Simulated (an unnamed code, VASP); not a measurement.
One calculation of Si3N4, two programs

```
Si N
1.0
     7.72163    0.00000    0.00000
    -3.86081    6.68712    0.00000
     0.00000    0.00000    2.95203
Si N
6 8
Direct
  0.76848 0.17457 0.25000
  0.59391 0.76848 0.75000
  0.82543 0.59391 0.25000
  0.23152 0.82543 0.75000
  0.40609 0.23152 0.25000
  0.17457 0.40609 0.75000
  0.03049 0.33026 0.25000
  0.70023 0.03049 0.75000
  0.66974 0.70023 0.25000
  0.96951 0.66974 0.75000
  0.29977 0.96951 0.25000
  0.33026 0.29977 0.75000
  0.66666 0.33333 0.25000
  0.33333 0.66666 0.75000
```

Alike in both runs: task single point; functional r2SCAN; k mesh 4 × 4 × 9; occupations fermi-dirac, width 0.0565 eV; no spin polarisation.

|  | VASP | unnamed code |
| --- | --- | --- |
| version | VASP 6.6.1 | unnamed code |
| potentials or method | VASP PAW PBE potentials, release 64 (Si, N) | PAW plane waves |
| plane-wave cutoff (eV) | 520 | 500 |
| valence electrons in the cell | 64 | 64 |

VASP gave:

- gap on the k mesh at the Fermi level (eV): 4.80
- pressure (GPa): -11.3
- traceless stress, the component that is largest in VASP (GPa): -0.79
- rms of the force components (eV/Å): 0.047

**Question.** Estimate the unnamed code's values.

**Answer.** gap on the k mesh at the Fermi level (eV): 4.81; pressure (GPa): -11.1; traceless stress, the component that is largest in VASP (GPa): -0.75; rms of the force components (eV/Å): 0.046.

VASP's potentials were made for PBE, not for r2SCAN. Atom by atom the forces differ by 0.001 eV/Å (rms over components). The functional is the same, so the differences come from potentials, cutoffs and numerics. The unnamed code's warnings: structure snapped to symmetry.
